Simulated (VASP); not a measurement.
Set up this calculation in VASP 6.6.1, as the native input.

```yaml
Task: single point
Functional: PBEsol
Potentials_or_basis: VASP PAW PBE potentials, release 64 (Al, Cu)
Cutoff: 520 eV
k_mesh: 4 × 5 × 5
Occupations: gaussian, width 0.1 eV
Spin: no spin polarisation
Dipole_correction: no
Further_INCAR_settings: ALGO = Normal; EDIFF = 1e-07; NBANDS = 36; ISYM = 0
```

The structure of Al2Cu lies in POSCAR:

```
Al2Cu
1.0
    5.9731853948      0.3019709963      0.7024397424
    0.3449502476      4.7869976070      0.3422541896
    0.6326677433      0.3537788709      4.5958634396
Al Cu
6 3
Direct
    0.2613105857      0.0373426054      0.3811944388
    0.7270250771      0.8561808094      0.2509902120
    0.6110183341      0.4153423145      0.0406365440
    0.4909471306      0.9669089846      0.8081182158
    0.1616339662      0.6070987300      0.1108986326
    0.8321630045      0.2966972954      0.4964950448
    0.9312669835      0.7376672335      0.6983132655
    0.0497837139      0.1729670908      0.9279330080
    0.3783046822      0.4926804516      0.5750082959
```

The input as run:

INCAR

```
SYSTEM = Al2Cu
  PREC = Accurate
  ENCUT = 520
  EDIFF = 1E-7
  ISMEAR = 0
  SIGMA = 0.1
  LREAL = .False.
  LASPH = .True.
  NELM = 80
  ALGO = Normal
  ISIF = 2
  LWAVE = .False.
  LCHARG = .False.
  GGA = PS
  ISYM = 0
  NBANDS = 36
```

KPOINTS

```
Automatic mesh
0
Gamma
  4 5 5
  0 0 0
```

Potentials or basis: VASP PAW PBE potentials, release 64 (Al, Cu).

The run is started by

```sh
$ cat potpaw_PBE.64/Al/POTCAR potpaw_PBE.64/Cu/POTCAR > POTCAR
$ mpirun -np 1 vasp_std > vasp.out
```

It gave:

The pressure is 0.3 GPa, the largest force is 0.013 eV/Å and the band gap on the k mesh is zero (an odd number of electrons rules out a gap without spin polarisation).

Caveat: the PAW data sets were made with another functional, which shifts forces and pressure a little.

Run time: 3.4 min on 1 thread of AMD EPYC 9R45 96-Core Processor (Zen 5), with other jobs on the host, peak memory 0.31 GiB.
